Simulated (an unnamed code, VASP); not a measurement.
**Hf3F in VASP and in the unnamed code**

Contents of INCAR:

```
SYSTEM = Hf3F
PREC     = Accurate       ! precision mode
ENCUT    = 520            ! plane-wave cutoff, eV
EDIFF    = 1E-6           ! SCF threshold, eV
ISMEAR   = 0              ! smearing method
SIGMA    = 0.1            ! smearing width, eV
LREAL    = .False.        ! projectors in reciprocal space
LASPH    = .True.         ! aspherical terms in the spheres
NELM     = 60             ! most SCF steps
ALGO     = Normal         ! electronic algorithm
ISIF     = 2              ! what is computed and relaxed
LWAVE    = .False.        ! write WAVECAR
LCHARG   = .False.        ! write CHGCAR
LDIPOL   = .True.       
IDIPOL   = 3            
DIPOL    = 0.5 0.5 0.321
GGA      = CA             ! functional
NBANDS   = 26             ! bands
```

KPOINTS

```
regular mesh
0
Gamma
  9 9 1
  0 0 0
```

The input POSCAR:

```
Hf3F
1.0
    3.0829071749      0.0000000000      0.0000000000
    0.0000000000      3.0829071749      0.0000000000
    0.0000000000      0.0000000000     21.0927836031
Hf F
3 1
Direct
    0.5000000000      0.5000000000      0.1896383178
    0.0000000000      0.0000000000      0.2867330108
    0.5000000000      0.5000000000      0.3836754672
    1.0000000000      1.0000000000      0.4253958971
```

Input for the unnamed code:

```yaml
crystal:
  lattice:
    - [3.0829071749, 0.0, 0.0]
    - [0.0, 3.0829071749, 0.0]
    - [0.0, 0.0, 21.0927836031]
  atoms:
    - { symbol: Hf, position: [0.5, 0.5, 0.1896383178] }
    - { symbol: Hf, position: [0.0, 0.0, 0.2867330108] }
    - { symbol: Hf, position: [0.5, 0.5, 0.3836754672] }
    - { symbol: F, position: [1.0, 1.0, 0.4253958971] }
basis:
  ecutwfc: 420
kpoints:
  mp_grid: { grid: [9, 9, 1] }
hamiltonian:
  xc: lda
scf:
  occupations: { method: gaussian, width: 0.1 }
output:
  forces: true
  eigenvalues: true
efield:
  axis: 3
  dipole_correction: true
  ramp_width: 0.04
```

Alike in both runs: task single point; functional LDA; k mesh 9 × 9 × 1; occupations gaussian, width 0.1 eV; no spin polarisation.

|  | VASP | unnamed code |
| --- | --- | --- |
| version | VASP 6.6.1 | unnamed code |
| potentials or method | VASP PAW LDA potentials, release 64 (Hf_pv, F) | scalar-relativistic, plane waves, PAW |
| plane-wave cutoff (eV) | 520 | 420 |
| valence electrons in the cell | 37 | 85 |

VASP gave:

- gap on the k mesh at the Fermi level (eV): none
- rms of the force components (eV/Å): 0.456

Question: Which values does the unnamed code return?

Answer: gap on the k mesh at the Fermi level (eV): none; rms of the force components (eV/Å): 0.466.

LDA's correlation is that of Perdew and Zunger in VASP and of Perdew and Wang (1992) in the unnamed code. Atom by atom the forces differ by 0.033 eV/Å (rms over components). A gap of «none» marks a metal or a gap that the smearing closes. VASP's potentials hold 37 valence electrons a cell and the unnamed code's 85, so a difference there can come from the potentials and not from the codes.

Neither program's run includes spin-orbit coupling.

Run times:

- unnamed code: 17 s of wall time on 1 thread of an AMD EPYC 7R43 (Zen 3), started by `dft run input.yaml --threads 1 --pin off --max-ram 3072MiB --backend cpu --events-out ev --progress --plain --runs-dir out`.

Each run was timed once on a host shared with other jobs, which can slow it. A run may also have computed things that aren't shown. The unnamed code was a development build. These times show the scale of the cost.
